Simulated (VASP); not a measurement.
Input of a VASP 6.6.1 run:

Contents of INCAR:

```
PREC = Accurate
ENCUT = 690
EDIFF = 1E-6
ISMEAR = 0
SIGMA = 0.1
LREAL = F
LASPH = T
NELM = 300
ALGO = All
ISIF = 2
LWAVE = F
LCHARG = F
GGA = PE
NBANDS = 24
GGA_COMPAT = F
LMAXMIX = 6
ISEARCH = 1
KPAR = 4
```

The input KPOINTS:

```
Automatic mesh
0
Gamma
  6 6 6
```

File POSCAR:

```
TbMo
1.0
    3.5502245200      0.0000000000      0.0000000000
    0.0000000000      3.5502245200      0.0000000000
    0.0000000000      0.0000000000      3.5502245200
Tb Mo
1 1
Direct
    0.0000000000      0.0000000000      0.0000000000
    0.5000000000      0.5000000000      0.5000000000
```

Potentials or basis: VASP PAW PBE potentials, release 64 (Tb, Mo_sv).

Launch:

```sh
$ cat potpaw_PBE.64/Tb/POTCAR potpaw_PBE.64/Mo_sv/POTCAR > POTCAR
$ mpirun -np 4 vasp_std > vasp.out
```

Question: Predict the band gap on the k mesh.

Answer: Zero (an odd number of electrons rules out a gap without spin polarisation).

Question: Predict the pressure.

Answer: -9.4 GPa.

Caveat: the cell stands under tension; spin-orbit coupling is left out, which moves the levels of the heavy elements; semilocal functionals describe open f shells poorly, which spoils levels, moments and volumes. Spin polarisation is off, so any magnetic state and its effect on volume and gap are missing.

Timing: the PBE single point behind this (2 atoms in its input) took 56 s on 4 MPI ranks of AMD EPYC 9R45 (Zen 5). The host was shared with other jobs, which can slow a run.
